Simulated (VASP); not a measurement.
# MnCl (P1) in VASP: single point with PBE

Aim: the single point of MnCl with PBE.

Everything below comes from runs of VASP 6.6.1. Logs are shortened: lines on timing, memory, paths and dates and some standing lists are left out, and cuts for length are marked.

### 1 The cell of the first run

The typed cell holds 2 atoms: a = 2.695 Å, b = 2.745 Å, c = 4.434 Å, α = 89.84°, β = 93.28°, γ = 116.52°.

### 2 Single point, PBE, collinear spin, ferromagnetic start

The input, INCAR:

```
PREC = Accurate
ENCUT = 500
EDIFF = 1E-6
ISMEAR = -1
SIGMA = 0.15
LREAL = False
LASPH = True
NELM = 200
ALGO = Normal
ISIF = 2
LWAVE = False
LCHARG = False
ISPIN = 2
MAGMOM = 5 0
LORBIT = 11
LMAXMIX = 4
GGA = PE
NBANDS = 21
GGA_COMPAT = False
```

The input, KPOINTS:

```
Automatic mesh
0
Gamma
  3 3 2
  0 0 0.5
```

The input, POSCAR:

```
MnCl
1.0
    2.6927540000      0.0680950000     -0.0768860000
   -1.2874050000      2.4239070000      0.0053240000
   -0.1255550000     -0.0624490000      4.4320520000
Mn Cl
1 1
Direct
    0.5948060000      0.9324710000      0.5062500000
    0.8625290000      1.5271380000      1.0064940000
```

Potentials or basis: VASP PAW PBE potentials, release 64 (Mn_pv, Cl).

On the command line:

```console
> cat potpaw_PBE.64/Mn_pv/POTCAR potpaw_PBE.64/Cl/POTCAR > POTCAR
> mpirun -np 1 vasp_std > vasp.out
```

OUTCAR:

```text
PREC = Accurate
   ENCUT = 500
   EDIFF = 1E-6
   ISMEAR = -1
   LREAL = False
   LASPH = True
   NELM = 200
   ISIF = 2
   ISPIN = 2
   LORBIT = 11
   GGA = PE

 ion  position               nearest neighbor table
   1  0.595  0.932  0.506-   2 2.62   2 2.68   2 2.68   2 2.75   2 2.76
   2  0.863  0.527  0.006-   1 2.62   1 2.68   1 2.68   1 2.75   1 2.76

  LATTYP: Found a triclinic cell.
 ALAT       =     2.6947119495
 B/A-ratio  =     1.0185089856
 C/A-ratio  =     1.6455450180
 COS(alpha) =     0.0027826729
 COS(beta)  =     0.0571679117
 COS(gamma) =     0.4464675736

  Lattice vectors:

 A1 = (   2.6927540000,   0.0680950000,  -0.0768860000)
 A2 = (   1.2874050000,  -2.4239070000,  -0.0053240000)
 A3 = (   0.1255550000,   0.0624490000,  -4.4320520000)

Analysis of symmetry for initial positions (statically):
=====================================================================
 Subroutine PRICEL returns:
 Original cell was already a primitive cell.

 Routine SETGRP: Setting up the symmetry group for a
 triclinic supercell.

 Subroutine GETGRP returns: Found  1 space group operations
 (whereof  1 operations were pure point group operations)
 out of a pool of  2 trial point group operations.

The static configuration has the point symmetry C_1 .

Analysis of symmetry for dynamics (positions and initial velocities):
=====================================================================
 Subroutine PRICEL returns:
 Original cell was already a primitive cell.

 Routine SETGRP: Setting up the symmetry group for a
 triclinic supercell.

 Subroutine GETGRP returns: Found  1 space group operations
 (whereof  1 operations were pure point group operations)
 out of a pool of  2 trial point group operations.

The dynamic configuration has the point symmetry C_1 .

Analysis of structural, dynamic, and magnetic symmetry:
=====================================================================
 Subroutine PRICEL returns:
 Original cell was already a primitive cell.

 Routine SETGRP: Setting up the symmetry group for a
 triclinic supercell.

 Subroutine GETGRP returns: Found  1 space group operations
 (whereof  1 operations were pure point group operations)
 out of a pool of  2 trial point group operations.

The overall configuration has the point symmetry C_1 .

 Subroutine INISYM returns: Found  1 space group operations
 (whereof  1 operations are pure point group operations),
 and found     1 'primitive' translations

----------------------------------------------------------------------------------------

                                     Primitive cell

  volume of cell :      29.2877

  direct lattice vectors                    reciprocal lattice vectors
     2.692754000  0.068095000 -0.076886000     0.366816004  0.194797416  0.013136237
    -1.287405000  2.423907000  0.005324000    -0.010140730  0.407159086  0.005449724
    -0.125555000 -0.062449000  4.432052000     0.006375603  0.002890192  0.225850459

  length of vectors
     2.694711949  2.744588334  4.434269823     0.415538897  0.407321808  0.225958915

  position of ions in fractional coordinates (direct lattice)
     0.594806000  0.932471000  0.506250000
     0.862529000  0.527138000  0.006494000

  ion indices of the primitive-cell ions
   primitive index   ion index
                 1           1
                 2           2

----------------------------------------------------------------------------------------

 KPOINTS: Automatic mesh

Automatic generation of k-mesh.
 Grid dimensions read from file:
 generate k-points for:    3    3    2

 Generating k-lattice:

  Cartesian coordinates                     Fractional coordinates (reciprocal lattice)
     0.122272001  0.064932472  0.004378746     0.333333333 -0.000000000  0.000000000
    -0.003380243  0.135719695  0.001816575    -0.000000000  0.333333333  0.000000000
     0.003187802  0.001445096  0.112925229     0.000000000 -0.000000000  0.500000000

  Length of vectors
     0.138512966  0.135773936  0.112979458

  Shift w.r.t. Gamma in fractional coordinates (k-lattice)
     0.000000000  0.000000000  0.500000000

 Subroutine IBZKPT returns following result:
 ===========================================

 Found      9 irreducible k-points:

 Following reciprocal coordinates:
            Coordinates               Weight
 -0.000000 -0.000000  0.250000      2.000000
  0.333333  0.000000  0.250000      2.000000
 -0.333333  0.000000  0.250000      2.000000
  0.000000  0.333333  0.250000      2.000000
  0.333333  0.333333  0.250000      2.000000
 -0.333333  0.333333  0.250000      2.000000
 -0.000000 -0.333333  0.250000      2.000000
  0.333333 -0.333333  0.250000      2.000000
 -0.333333 -0.333333  0.250000      2.000000
   k-points           NKPTS =      9   k-points in BZ     NKDIM =      9   number of bands    NBANDS=     21
   number of dos      NEDOS =    301   number of ions     NIONS =      2
   total plane-waves  NPLWV =  12800
   dimension x,y,z NGX =    20 NGY =   20 NGZ =   32
   dimension x,y,z NGXF=    40 NGYF=   40 NGZF=   64
   ions per type =               1   1
   NGX,Y,Z   is equivalent  to a cutoff of  12.34, 12.11, 12.00 a.u.
   NGXF,Y,Z  is equivalent  to a cutoff of  24.68, 24.23, 23.99 a.u.
 SYSTEM =  unknown system
   PREC   = accura    normal or accurate (medium, high low for compatibility)
   ISTART =      0    job   : 0-new  1-cont  2-samecut
   ICHARG =      2    charge: 1-file 2-atom 10-const
   ISPIN  =      2    spin polarized calculation?
   LNONCOLLINEAR =      F non collinear calculations
   LSORBIT =      F    spin-orbit coupling
   LASPH  =      T    aspherical Exc in radial PAW
   ENCUT  =  500.0 eV  36.75 Ry    6.06 a.u.   4.91  5.00  8.08*2*pi/ulx,y,z
   NELM   =    200;   NELMIN=  2; NELMDL= -5     # of ELM steps
   EDIFF  = 0.1E-05   stopping-criterion for ELM
   LREAL  =      F    real-space projection
   EDIFFG = 0.1E-04   stopping-criterion for IOM
   NSW    =      0    number of steps for IOM
   IBRION =     -1    ionic relax: 0-MD 1-quasi-New 2-CG
   NFREE  =      0    steps in history (QN), initial steepest desc. (CG)
   ISIF   =      2    stress and relaxation
   ISYM   =      2    0-nonsym 1-usesym 2-fastsym
   POTIM  = 0.5000    time-step for ionic-motion
   TEBEG  =    0.0;   TEEND  =   0.0 temperature during run
   PSTRESS=    0.0 pullay stress
   NELECT =      20.0000    total number of electrons
   NUPDOWN=      -1.0000    fix difference up-down
   EMIN   =  10.00;   EMAX   =-10.00  energy-range for DOS
   EFERMI =   0.00;   METHOD = LEGACY
   ISMEAR =    -1;   SIGMA  =   0.15  broadening in eV -4-tet -1-fermi 0-gaus
   EFERMI_NEDOS =   21; number of points for ismear=-14 and -15
   IALGO  =     38    algorithm
   IMIX   =      4    mixing-type and parameters
     AMIX     =   0.40;   BMIX     =  1.00
     AMIX_MAG =   1.60;   BMIX_MAG =  1.00
  volume/ion in A,a.u.               =      14.64        98.82
  Fermi-wavevector in a.u.,A,eV,Ry     =   1.441638  2.724301 28.277256  2.078320
  Thomas-Fermi vector in A             =   2.560248
   LORBIT       =     11    0 simple, 1 ext, 2 COOP (PROOUT), +10 PAW based schemes
   GGA     = PE    functional components
   LHFCALC =     F    Hartree Fock is set to
   AEXX    =    0.0000 exact exchange contribution
   IVDW    =     0    specifies the selected vdW correction
   LEPSILON=     F    determine dielectric tensor
   LRPA    =     F    only Hartree local field effects (RPA)
 spin polarized calculation
  energy-cutoff  :      500.00
  volume of cell :       29.29
 maximum number of plane-waves:       751
   NGX =  9   NGY =  9   NGZ = 17

 number of electron      20.0000008 magnetization       3.9571401

 Free energy of the ion-electron system (eV)
  ---------------------------------------------------
  ext. energy  EPLUGINS =         0.00000000
  ---------------------------------------------------
  free energy    TOTEN  =        -9.59649307 eV

  energy without entropy =       -9.52024727  energy(sigma->0) =       -9.55837017

 E-fermi :   8.4005     XC(G=0): -11.6738

 val. band max:        8.3412793615   @ k =  -0.0000  -0.0000   0.2500
 cond. band min:       8.5410329187   @ k =  -0.0000  -0.0000   0.2500
 fundamental gap:      0.1997535572
 Fermi energy:         8.4005444428

 spin component 1

 k-point     1 :      -0.0000   -0.0000    0.2500
  band No.  band energies     occupation
      1     -41.6499      1.00000
      2     -41.2430      1.00000
      3     -41.2069      1.00000
      4     -10.0571      1.00000
      5      -0.1019      1.00000
      6       3.9989      1.00000
[... 13 lines left out ...]
     20      25.7728      0.00000
     21      27.6134      0.00000
[... 169 lines left out ...]
 k-point     9 :      -0.3333   -0.3333    0.2500
  band No.  band energies     occupation
      1     -41.6215      1.00000
      2     -41.3697      1.00000
      3     -41.3508      1.00000
      4      -7.0295      1.00000
      5       1.6909      1.00000
      6       1.8448      1.00000
[... 13 lines left out ...]
     20      24.1825      0.00000
     21      28.6762      0.00000
 Fermi energy:         8.4005444428

 spin component 2

 k-point     1 :      -0.0000   -0.0000    0.2500
  band No.  band energies     occupation
      1     -37.5722      1.00000
      2     -37.3366      1.00000
      3     -37.3173      1.00000
      4      -9.9843      1.00000
      5       0.2874      1.00000
      6       5.6794      1.00000
[... 13 lines left out ...]
     20      26.2497      0.00000
     21      28.1645      0.00000
[... 169 lines left out ...]
 k-point     9 :      -0.3333   -0.3333    0.2500
  band No.  band energies     occupation
      1     -37.5383      1.00000
      2     -37.4994      1.00000
      3     -37.4692      1.00000
      4      -6.9791      1.00000
      5       1.9129      1.00000
      6       2.0809      1.00000
[... 13 lines left out ...]
     20      24.4549      0.00000
     21      29.1751      0.00000

------------------------ aborting loop because EDIFF is reached ----------------------------------------

  FORCE on cell =-STRESS in cart. coord.  units (eV):
  Direction    XX          YY          ZZ          XY          YZ          ZX
  --------------------------------------------------------------------------------------
  -------------------------------------------------------------------------------------
  Total        7.8852185      6.1664869     -2.2991468     -0.4422720     -0.0914079     -0.1925661
  in kB      431.3584867    337.3358002   -125.7741291    -24.1943546     -5.0004395    -10.5342685
  external PRESSURE =     214.3067192 kB  Pullay stress =       0.0000000 kB

 VOLUME and BASIS-vectors are now :
 -----------------------------------------------------------------------------
  energy-cutoff  :      500.00
  volume of cell :       29.29
      direct lattice vectors                 reciprocal lattice vectors
     2.692754000  0.068095000 -0.076886000     0.366816004  0.194797416  0.013136237
    -1.287405000  2.423907000  0.005324000    -0.010140730  0.407159086  0.005449724
    -0.125555000 -0.062449000  4.432052000     0.006375603  0.002890192  0.225850459

 POSITION                                       TOTAL-FORCE (eV/Angst)
 -----------------------------------------------------------------------------------
      0.33764      2.26911      2.20296         0.054615     -0.102784     -0.030063
      1.64312      1.33606     -0.03473        -0.054615      0.102784      0.030063
 -----------------------------------------------------------------------------------
    total drift:                               -0.000414      0.000248      0.001170

  FREE ENERGIE OF THE ION-ELECTRON SYSTEM (eV)
  ---------------------------------------------------
  free  energy   TOTEN  =        -9.5964930714 eV

  energy  without entropy=       -9.5202472728  energy(sigma->0) =       -9.55837017

 total charge

# of ion       s       p       d       tot
------------------------------------------
    1        0.259   6.154   5.088  11.501
    2        1.622   3.520   0.000   5.141
--------------------------------------------------
tot          1.881   9.673   5.088  16.642

 magnetization (x)

# of ion       s       p       d       tot
------------------------------------------
    1        0.002   0.031   3.688   3.722
    2        0.014   0.011   0.000   0.025
--------------------------------------------------
tot          0.017   0.042   3.688   3.747
```

It took 7.7 s on 1 thread of Intel Xeon 8259CL, shared host; peak memory 0.14 GiB.

What came out:

| Property | Result |
| --- | --- |
| Free energy | -9.5965 eV |
| Pressure | 21.4 GPa |
| Largest force | 0.120 eV/Å |
| Band gap on the k mesh | 0.20 eV |
| Net moment | 3.96 μB per cell |
| Site moments | Mn +3.72; Cl +0.03 μB |
| Valence electrons inside the program's atomic spheres | Mn 11.50; Cl 5.14 |

Forces on the atoms (eV/Å):
```
Mn   0.055 -0.103 -0.030
Cl  -0.055  0.103  0.030
```

Stress tensor (GPa, compression positive):
```
 43.14  -2.42  -1.05
 -2.42  33.73  -0.50
 -1.05  -0.50 -12.58
```

Levels at points of the mesh, in eV from the valence-band top:
Spin up:
```
           k point  band 8  band 9  band 10  band 11  band 12  band 13  band 14  band 15  band 16  band 17
(0.00, 0.00, 0.25)   -2.13   -1.96    -1.70    -0.37     0.00     0.20     7.86     9.66    11.61    13.60
```
Spin down:
```tsv
k point	band 6	band 7	band 8	band 9	band 10	band 11
(0.00, 0.00, 0.25)	-2.66	-0.72	-0.12	0.66	1.34	2.24
```

Caveat: the k points lie up to 0.87 Å⁻¹ apart, too coarse for converged energies, forces and pressures; a shifted mesh leaves out Γ, where band edges can lie; a cell with one magnetic atom can't hold antiferromagnetic order, which such compounds often take.
